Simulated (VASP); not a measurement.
# Si5C (P-62m) in VASP: further runs, part 2 of 2

VASP 6.6.1. Earlier steps stand in the parts before.

### Step 4. Single point, PBE, collinear spin

This run uses another cell than the first one, of 14.80 Å³/atom.

File INCAR:

```
PREC = Accurate
ENCUT = 520
EDIFF = 1E-7
ISMEAR = 0
SIGMA = 0.1
LREAL = F
LASPH = T
NELM = 150
ALGO = Normal
ISIF = 2
LWAVE = F
LCHARG = F
ISPIN = 2
MAGMOM = 0 0 0 0 0 1
LORBIT = 11
GGA = PE
NBANDS = 25
```

File KPOINTS:

```
regular mesh
0
Gamma
  6 6 4
```

File POSCAR:

```
Si5C
1.0
    4.5735619000      0.0000000000      0.0000000000
   -2.2867809500      3.9608207900      0.0000000000
    0.0000000000      0.0000000000      4.9016828800
Si C
5 1
Direct
    0.6666666700      0.0000000000      0.0000000000
    0.3333333300      0.3333333300      0.0000000000
    0.0000000000      0.6666666700      0.0000000000
    0.6666666700      0.3333333300      0.5000000000
    0.3333333300      0.6666666700      0.5000000000
    0.0000000000      0.0000000000      0.5000000000
```

Run with:

```sh
$ cat potpaw_PBE.64/Si/POTCAR potpaw_PBE.64/C/POTCAR > POTCAR
$ mpirun -np 1 vasp_std > vasp.out
```

Wall time 41 s (1 thread of Intel Xeon 6975P-C (Granite Rapids), shared host); peak memory 0.26 GiB.

The run converged. Its results:

- Free energy: -29.3147 eV
- Pressure: -9.8 GPa
- Largest force: 0.100 eV/Å
- Band gap on the k mesh: zero (filled and empty bands overlap)
- Net moment: 0.00 μB per cell
- Valence electrons inside the program's atomic spheres: Si 1.52, 1.49 (each value once); C 2.06

Forces on the atoms (eV/Å):
```
Si   0.100  0.000  0.000
Si  -0.050 -0.087  0.000
Si  -0.050  0.087  0.000
Si   0.000  0.000  0.000
Si   0.000  0.000  0.000
C    0.000  0.000  0.000
```

Stress tensor (GPa, compression positive):
```
 -9.62   0.00   0.00
  0.00  -9.62   0.00
  0.00   0.00 -10.07
```

Levels at points of the mesh, in eV from the Fermi level:
Spin up:
| k point | band 9 | band 10 | band 11 | band 12 | band 13 | band 14 | band 15 | band 16 |
| --- | --- | --- | --- | --- | --- | --- | --- | --- |
| (0.00, 0.00, 0.00) | -4.25 | -1.80 | -0.80 | -0.80 | 0.11 | 0.11 | 0.17 | 0.17 |
| (0.50, 0.00, 0.00) | -3.03 | -2.38 | -1.03 | 0.69 | 0.82 | 1.01 | 1.34 | 2.30 |
| (0.00, 0.00, 0.50) | -3.43 | -3.34 | -3.08 | -3.08 | -2.74 | -2.74 | -0.91 | -0.31 |
| (0.50, 0.00, 0.50) | 0.23 | 0.53 | 0.73 | 1.40 | 1.77 | 2.13 | 2.35 | 2.63 |
Spin down:
| k point | band 8 | band 9 | band 10 | band 11 | band 12 | band 13 | band 14 | band 15 | band 16 | band 17 |
| --- | --- | --- | --- | --- | --- | --- | --- | --- | --- | --- |
| (0.00, 0.00, 0.00) | -4.25 | -4.25 | -1.80 | -0.80 | -0.80 | 0.11 | 0.11 | 0.17 | 0.17 | 1.06 |
| (0.50, 0.00, 0.00) | -4.33 | -3.03 | -2.38 | -1.03 | 0.69 | 0.82 | 1.01 | 1.34 | 2.30 | 3.50 |
| (0.00, 0.00, 0.50) | -3.43 | -3.43 | -3.34 | -3.08 | -3.08 | -2.74 | -2.74 | -0.91 | -0.31 | 3.35 |
| (0.50, 0.00, 0.50) | -5.17 | 0.23 | 0.53 | 0.73 | 1.40 | 1.77 | 2.13 | 2.35 | 2.63 | 2.94 |

Caveat: the cell stands under tension.

### Step 5. Relaxation of cell and atoms, PBE

This run uses another cell than the first one, of 12.83 Å³/atom.

File INCAR:

```
SYSTEM = Si5C
PREC = Accurate
ENCUT = 600
EDIFF = 1E-7
ISMEAR = 0
SIGMA = 0.1
LREAL = .FALSE.
LASPH = .TRUE.
NELM = 80
ALGO = Normal
ISIF = 3
LWAVE = .FALSE.
LCHARG = .FALSE.
GGA = PE
IBRION = 2
NSW = 100
EDIFFG = -0.01
```

File KPOINTS:

```
regular mesh
0
G
  12 12 10
  0 0 0
```

File POSCAR:

```
Si5C
1.0
    4.5279140894      0.0000000000      0.0000000000
   -2.2639570447      3.9212886276      0.0000000000
    0.0000000000      0.0000000000      4.3342855996
Si C
5 1
Direct
    0.6768437647      0.0000000000      0.0000000000
    0.3231562353      0.3231562353      0.0000000000
    0.0000000000      0.6768437647      0.0000000000
    0.6666666667      0.3333333333      0.5000000000
    0.3333333333      0.6666666667      0.5000000000
    0.0000000000      0.0000000000      0.5000000000
```

Run with:

```sh
$ cat potpaw_PBE.64/Si/POTCAR potpaw_PBE.64/C/POTCAR > POTCAR
$ mpirun -np 1 vasp_std > vasp.out
```

Wall time 11 min (1 thread of Intel Xeon 6975P-C (Granite Rapids), shared host); peak memory 0.3 GiB.

Results (log left out):

* Free energy: -29.7512 eV
* Relaxed volume: 12.90 Å³/atom
* Relaxed cell: a = 4.444 Å, b = 4.444 Å, c = 4.523 Å, α = 90.00°, β = 90.00°, γ = 120.00°
* Space group after relaxing (to 0.1 Å): P-62m (No. 189)
* Energy gained by relaxing: 5.1 meV/atom
* Ionic steps: 19
* Pressure after relaxing: 0.0 GPa
* Band gap on the k mesh: zero (bands 12 and 13 overlap by 5.03 eV)

Step by step:
| step | energy change (eV) | largest force (eV/Å) | pressure (GPa) | volume (Å³) |
| --- | --- | --- | --- | --- |
| 1 | 0.0000 | 0.0429 | 0.06 | 76.96 |
| 2 | -0.0017 | 0.0093 | 0.00 | 77.01 |
| 3 | -0.0066 | 0.1024 | -0.11 | 77.18 |
| 4 | -0.0075 | 0.3414 | -0.15 | 77.49 |
| 5 | -0.0087 | 0.2339 | -0.15 | 77.36 |
| 6 | -0.0092 | 0.2407 | -0.15 | 77.37 |
| 7 | -0.0106 | 0.2611 | -0.14 | 77.40 |
| 8 | -0.0130 | 0.3009 | -0.12 | 77.46 |
| 9 | -0.0135 | 0.3827 | -0.06 | 77.58 |
| 10 | -0.0144 | 0.3377 | -0.10 | 77.52 |
| 11 | -0.0174 | 0.3118 | -0.10 | 77.52 |
| 12 | -0.0240 | 0.2341 | -0.10 | 77.53 |
| 13 | -0.0238 | 0.0920 | 0.00 | 77.53 |
| 14 | -0.0261 | 0.1601 | -0.06 | 77.53 |
| 15 | -0.0284 | 0.1108 | -0.09 | 77.51 |
| 16 | -0.0305 | 0.0132 | -0.13 | 77.46 |
| 17 | -0.0305 | 0.0033 | -0.13 | 77.45 |
| 18 | -0.0305 | 0.0005 | -0.13 | 77.45 |
| 19 | -0.0306 | 0.0002 | -0.04 | 77.38 |

Final structure:
```
Si C
1.0
     4.44450    0.00000    0.00000
    -2.22225    3.84905    0.00000
     0.00000    0.00000    4.52328
Si C
5 1
Direct
  0.67377 0.00000 0.00000
  0.32623 0.32623 0.00000
  0.00000 0.67377 0.00000
  0.66667 0.33333 0.50000
  0.33333 0.66667 0.50000
  0.00000 0.00000 0.50000
```

Levels at points of the mesh, in eV from the Fermi level:
| k point | band 10 | band 11 | band 12 | band 13 | band 14 | band 15 |
| --- | --- | --- | --- | --- | --- | --- |
| (0.00, 0.00, 0.00) | -1.55 | -0.50 | -0.50 | -0.35 | 0.86 | 1.05 |
| (0.50, 0.00, 0.00) | -1.89 | -1.49 | 0.46 | 0.47 | 0.71 | 1.03 |
| (0.00, 0.00, 0.50) | -3.37 | -3.30 | -3.30 | -3.26 | -3.26 | -0.37 |
| (0.50, 0.00, 0.50) | 0.60 | 0.96 | 1.76 | 1.94 | 2.45 | 2.89 |

### Step 6. Overview

| task | spin | cell | k mesh | cutoff (eV) | gap on the mesh (eV) | pressure (GPa) | moment (μB) |
| --- | --- | --- | --- | --- | --- | --- | --- |
| single point | off | a = 4.445, b = 4.445, c = 4.524 Å, angles 90.0, 90.0, 120.0°, 6 atoms, atomic positions A | 12 × 12 × 10 | 520 | none | 0.0 | - |
| single point | collinear | a = 4.528, b = 4.528, c = 4.334 Å, angles 90.0, 90.0, 120.0°, 6 atoms, atomic positions B | 6 × 6 × 4 | 520 | none | -0.1 | 0.00 |
| single point | collinear | a = 4.574, b = 4.574, c = 4.902 Å, angles 90.0, 90.0, 120.0°, 6 atoms, atomic positions C | 6 × 6 × 4 | 520 | none | -9.8 | 0.00 |
| relaxation of cell and atoms | off | relaxed from a = 4.528, b = 4.528, c = 4.334 Å, angles 90.0, 90.0, 120.0°, 6 atoms, atomic positions B | 12 × 12 × 10 | 600 | none | 0.0 | - |

Alike in all rows: level PBE; potentials or basis VASP PAW PBE potentials, release 64 (Si, C); smearing gaussian 0.1 eV.

Caveats: some runs use coarse meshes; the cell stands under tension (at least some runs).

Total energies depend on the potentials used, so only differences within one code and one set of settings carry meaning.
